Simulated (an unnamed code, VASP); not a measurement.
**Hg: VASP beside the unnamed code**

File INCAR:

```
SYSTEM = Hg
PREC = Accurate
ENCUT = 550
EDIFF = 1E-6
ISMEAR = 0
SIGMA = 0.15
LREAL = .False.
LASPH = .True.
NELM = 120
ALGO = Normal
ISIF = 2
LWAVE = .False.
LCHARG = .False.
GGA = PS
IVDW = 12
NBANDS = 27
GGA_COMPAT = .False.
```

File KPOINTS:

```
Automatic mesh
0
Gamma
  18 18 10
  0 0 0
```

File POSCAR:

```
Hg
1.0
    3.2329000000      0.0000000000      0.0000000000
   -1.6164500000      2.7997735279      0.0000000000
    0.0000000000      0.0000000000      4.6914000000
Hg
2
Direct
    0.6666666667      0.3333333333      0.7500000000
    0.3333333333      0.6666666667      0.2500000000
```

Input for the unnamed code:

```yaml
crystal:
  lattice:
    - [3.2329, 0.0, 0.0]
    - [-1.61645, 2.7997735279, 0.0]
    - [0.0, 0.0, 4.6914]
  atoms:
    - { symbol: Hg, position: [0.6666666667, 0.3333333333, 0.75] }
    - { symbol: Hg, position: [0.3333333333, 0.6666666667, 0.25] }
basis:
  ecutwfc: 420
kpoints:
  mp_grid: { grid: [18, 18, 10] }
hamiltonian:
  xc: pbesol
  dispersion: d3bj
scf:
  occupations: { method: gaussian, width: 0.15 }
output:
  forces: true
  stress: true
  eigenvalues: true
```

Alike in both runs: task single point; functional PBEsol; dispersion D3(BJ); k mesh 18 × 18 × 10; occupations gaussian, width 0.15 eV; no spin polarisation.

|  | VASP | unnamed code |
| --- | --- | --- |
| version | VASP 6.6.1 | unnamed code |
| potentials or method | VASP PAW PBE potentials, release 64 (Hg_sv_GW) | scalar-relativistic, plane waves, PAW |
| plane-wave cutoff (eV) | 550 | 420 |
| valence electrons in the cell | 40 | 40 |

```csv
,VASP,unnamed code,unnamed code less VASP
gap on the k mesh at the Fermi level (eV),none,none,-
pressure (GPa),1.8,2.0,+0.26
"traceless stress, the component that is largest in VASP (GPa)",-0.30,-0.36,-0.055
```

VASP's potentials were made for PBE, not for PBEsol. A gap of «none» marks a metal or a gap that the smearing closes.

Spin-orbit coupling is off throughout.

Time and hardware:

|  | VASP | unnamed code |
| --- | --- | --- |
| wall time | not given | 2.8 s |
| run on | 1 core | 1 thread |
| processor | Intel Xeon Platinum 8259CL (Skylake/Cascade Lake) | AMD EPYC 9R45 (Zen 5) |
| launch command | `mpirun -np 1 vasp_std > vasp.out` | `dft run input.yaml --threads 1 --pin off --max-ram 2048MiB --backend cpu --events-out ev --progress --plain --runs-dir out` |

Each time is that of a single run on a shared host, so it is rough. A time includes anything else that the run computed. The unnamed code was a development build. These times show the scale of the cost.
